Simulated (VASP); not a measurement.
Set up this calculation in VASP 6.6.1, as the native input.

```yaml
Task: single point
Functional: PBEsol
Potentials_or_basis: VASP PAW PBE potentials, release 64 (Lu, Cd)
Cutoff: 520 eV
k_mesh: 5 × 5 × 1
Occupations: methfessel-paxton, width 0.1 eV
Spin: no spin polarisation
Dipole_correction: yes
Further_INCAR_settings: ALGO = Normal; EDIFF = 1e-06; NBANDS = 64; NELMDL = -8
```

The structure of LuCd lies in POSCAR:

```
LuCd
1.0
    3.6409900000      0.0000000000      0.0000000000
    0.0000000000      3.6409900000      0.0000000000
    0.0000000000      0.0000000000     23.1024750000
Lu Cd
3 3
Direct
    0.5000000000      0.5000000000      0.3817987034
    0.5000000000      0.5000000000      0.5394004322
    0.5000000000      0.5000000000      0.6970021610
    0.0000000000      0.0000000000      0.3029978390
    0.0000000000      0.0000000000      0.4605995678
    0.0000000000      0.0000000000      0.6182012966
```

One way to write it, as run:

INCAR

```
PREC = Accurate
ENCUT = 520
EDIFF = 1E-6
ISMEAR = 1
SIGMA = 0.1
LREAL = F
LASPH = T
NELM = 120
ALGO = Normal
ISIF = 2
LWAVE = F
LCHARG = F
LDIPOL = T
IDIPOL = 3
DIPOL = 0.5 0.5 0.500
GGA = PS
NBANDS = 64
GGA_COMPAT = F
NELMDL = -8
```

KPOINTS

```
Automatic mesh
0
Gamma
  5 5 1
```

Potentials or basis: VASP PAW PBE potentials, release 64 (Lu, Cd).

The run is started by

```console
$ cat potpaw_PBE.64/Lu/POTCAR potpaw_PBE.64/Cd/POTCAR > POTCAR
$ mpirun -np 1 vasp_std > vasp.out
```

It gave:

| Quantity | Value |
| --- | --- |
| Largest force | 0.359 eV/Å |
| Band gap on the k mesh | zero (an odd number of electrons rules out a gap without spin polarisation) |

Caveat: the PAW data sets were made with another functional, which shifts forces and pressure a little; spin-orbit coupling is left out, which moves the levels of the heavy elements.

It took 4.7 min on 1 thread of AMD EPYC 7R43 64-Core Processor (Zen 3), with other jobs on the host, peak memory 0.35 GiB.
